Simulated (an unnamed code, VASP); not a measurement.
**Two plane-wave programs on V2Si**

```
CELL_PARAMETERS angstrom
-0.03219 -2.84727 -2.84075
-2.87904 0.00349 -2.87631
2.76702 2.84183 -5.64304
ATOMIC_POSITIONS crystal
V 0.63406 0.62158 0.12168
V 0.13276 0.12220 0.62163
V 0.86585 0.87845 0.37834
V 0.36729 0.37780 0.87835
Si 0.00082 0.99962 0.99999
Si 0.49921 0.50034 0.50002
```

Change from the starting cell: cell x2, atoms moved at random (sigma 0.1 Å) and cell strained at random (1.5 %), then relaxed without symmetry.

Alike in both runs: functional PBE; k mesh 6 × 6 × 6; occupations gaussian, width 0.2 eV; no spin polarisation.

The unnamed code relaxed the structure, and its values are those at the end. VASP's run is a single point on that final structure, the one shown.

```csv
,VASP,unnamed code
version,VASP 6.6.1,unnamed code
potentials or method,"VASP PAW PBE potentials, release 64 (V_sv, Si), cutoff 520 eV","scalar-relativistic, plane waves, PAW"
valence electrons in the cell,60,60
```

```csv
,VASP,unnamed code,unnamed code less VASP
gap on the k mesh at the Fermi level (eV),none,none,-
pressure (GPa),0.1,0.0,-0.18
```

A gap of «none» marks a metal or a gap that the smearing closes.

Cost of the runs:

|  | unnamed code | VASP |
| --- | --- | --- |
| wall time | 88 s | not given |
| run on | 1 thread | 1 core |
| processor | Intel Xeon Platinum 8581C (Emerald Rapids) | Intel Xeon 8581C |
| launch command | `dft run input.yaml --threads 1 --pin off --max-ram 2560MiB --backend cpu --events-out ev --progress --plain --runs-dir out` | `mpirun -np 1 vasp_std > vasp.out` |

Each run was timed once on a shared host, so it is rough. The unnamed code's time covers its whole relaxation, of 5 steps. The unnamed code was a development build.
